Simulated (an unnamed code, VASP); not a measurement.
# One calculation of KNa3Ge, two programs

File INCAR:

```
SYSTEM = KNa3Ge
ALGO = Normal
EDIFF = 1E-7
EDIFFG = -0.04
ENCUT = 600
GGA = PE
IBRION = 2
ISIF = 3
ISMEAR = 0
LASPH = .TRUE.
LCHARG = .FALSE.
LREAL = .FALSE.
LWAVE = .FALSE.
NELM = 100
NSW = 90
PREC = Accurate
SIGMA = 0.1
```

File KPOINTS:

```
k-points
0
G
  4 4 4
  0 0 0
```

Contents of POSCAR:

```
KNa3Ge
1.0
    5.1061290100      0.0000000000      0.0000000000
    0.0000000000      5.1061290100      0.0000000000
    0.0000000000      0.0000000000      5.1061290100
K Na Ge
1 3 1
Direct
    0.0000000000      0.0000000000      0.0000000000
    0.0000000000      0.5000000000      0.5000000000
    0.5000000000      0.0000000000      0.5000000000
    0.5000000000      0.5000000000      0.0000000000
    0.5000000000      0.5000000000      0.5000000000
```

Input for the unnamed code:

```yaml
crystal:
  lattice:
    - [5.10612901, 0.0, 0.0]
    - [0.0, 5.10612901, 0.0]
    - [0.0, 0.0, 5.10612901]
  atoms:
    - { symbol: K, position: [0.0, 0.0, 0.0] }
    - { symbol: Na, position: [0.0, 0.5, 0.5] }
    - { symbol: Na, position: [0.5, 0.0, 0.5] }
    - { symbol: Na, position: [0.5, 0.5, 0.0] }
    - { symbol: Ge, position: [0.5, 0.5, 0.5] }
basis:
  ecutwfc: 420
kpoints:
  mp_grid: { grid: [4, 4, 4] }
hamiltonian:
  xc: pbe
scf:
  occupations: { method: gaussian, width: 0.1 }
  lower_state_search: "off"
output:
  forces: true
  stress: true
  eigenvalues: true
relax:
  adjacent_minimum: "off"
  f_tol: 0.04
  max_steps: 70
  cell: { stress_tol: 0.4 }
```

Alike in both runs: task relaxation of cell and atoms; functional PBE; k mesh 4 × 4 × 4; occupations gaussian, width 0.1 eV; no spin polarisation.

|  | VASP | unnamed code |
| --- | --- | --- |
| version | VASP 6.6.1 | unnamed code |
| potentials or method | VASP PAW PBE potentials, release 64 (K_sv, Na_pv, Ge_d), cutoff 600 eV | scalar-relativistic, plane waves, PAW |
| valence electrons in the cell | 44 | 50 |

The unnamed code gave:

- gap on the k mesh at the Fermi level, each at its own relaxed structure (eV): none
- relaxed volume (Å³/atom): 38.38
- relaxed cell length with the largest relative difference (Å): 5.768

**Question.** Estimate VASP's values.

**Answer.** gap on the k mesh at the Fermi level, each at its own relaxed structure (eV): none; relaxed volume (Å³/atom): 38.47; relaxed cell length with the largest relative difference (Å): 5.773.

A gap of «none» marks a metal or a gap that the smearing closes. VASP's potentials hold 44 valence electrons a cell and the unnamed code's 50, so a difference there can come from the potentials and not from the codes.

Noted on VASP's run: the volume moved by over 15 %.

How long it took:

- unnamed code: 12 s of wall time on 1 thread of an Intel Xeon 6975P-C (Granite Rapids), started by `dft run input.yaml --threads 1 --pin off --max-ram 2048MiB --backend cpu --events-out ev --progress --plain --runs-dir out`.

Each run was timed once on a shared host, so it is rough. The unnamed code's time covers its whole relaxation, of 7 steps. The unnamed code was a development build.
